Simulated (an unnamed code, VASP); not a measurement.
# One calculation of La, two programs

File INCAR:

```
SYSTEM = La
ALGO = Normal
EDIFF = 1E-6
ENCUT = 520
GGA = CA
ISIF = 2
ISMEAR = -1
LASPH = .TRUE.
LCHARG = .FALSE.
LREAL = .FALSE.
LWAVE = .FALSE.
NBANDS = 30
NELM = 60
PREC = Accurate
SIGMA = 0.1
```

The input KPOINTS:

```
k-points
0
G
  15 15 4
  0 0 0
```

The input POSCAR:

```
La
1.0
    3.5996230182      0.0000000000      0.0000000000
   -1.7998115091      3.1173649778      0.0000000000
    0.0000000000      0.0000000000     11.5524372057
La
4
Direct
    0.0000000000      1.0000000000      0.0000000000
    1.0000000000      1.0000000000      0.5000000000
    0.3333333333      0.6666666667      0.7500000000
    0.6666666667      0.3333333333      0.2500000000
```

Input for the unnamed code:

```yaml
crystal:
  lattice:
    - [3.5996230182, 0.0, 0.0]
    - [-1.7998115091, 3.1173649778, 0.0]
    - [0.0, 0.0, 11.5524372057]
  atoms:
    - { symbol: La, position: [0.0, 1.0, 0.0] }
    - { symbol: La, position: [1.0, 1.0, 0.5] }
    - { symbol: La, position: [0.3333333333, 0.6666666667, 0.75] }
    - { symbol: La, position: [0.6666666667, 0.3333333333, 0.25] }
hamiltonian:
  xc: lda
  pseudopotentials:
    kind: paw
    paw:
      La: "pseudopotentials/La.paw"
basis:
  ecutwfc: 420
  fft_grid_basis: typed
kpoints:
  mp_grid: { grid: [15, 15, 4], shift: [0, 0, 0] }
magnetization:
  spin_polarized: false
scf:
  occupations: { method: fermi_dirac, width: 0.1 }
  lower_state_search: "off"
output:
  stress: true
```

Alike in both runs: task single point; functional LDA; k mesh 15 × 15 × 4; occupations fermi-dirac, width 0.1 eV; no spin polarisation.

|  | VASP | unnamed code |
| --- | --- | --- |
| version | VASP 6.6.1 | unnamed code |
| potentials or method | VASP PAW LDA potentials, release 64 (La) | plane waves (420 eV) with PAW, scalar-relativistic |
| plane-wave cutoff (eV) | 520 | 420 |
| valence electrons in the cell | 44 | 44 |

The unnamed code gave:

* pressure (GPa): 0.0

Question: Which values does VASP return?

Answer: Pressure (GPa): -0.1.

The unnamed code warns that its potentials were made for another functional, while VASP's fit it. LDA's correlation is that of Perdew and Zunger in VASP and of Perdew and Wang (1992) in the unnamed code.

Spin-orbit coupling is off throughout.

How long it took:

|  | unnamed code | VASP |
| --- | --- | --- |
| wall time | 12 s | not given |
| run on | 2 threads | 1 core |
| processor | Arm Neoverse V1 | AMD EPYC 9R45 (Zen 5) |
| launch command | `dft run input.yaml --threads 2 --pin off --max-ram 5120MiB --backend cpu --events-out ev --progress --plain --runs-dir out` | `mpirun -np 1 vasp_std > vasp.out` |

Each time is that of a single run on a host shared with other jobs, which can slow it. A time includes anything else that the run computed. The unnamed code was a development build. These times show the scale of the cost.
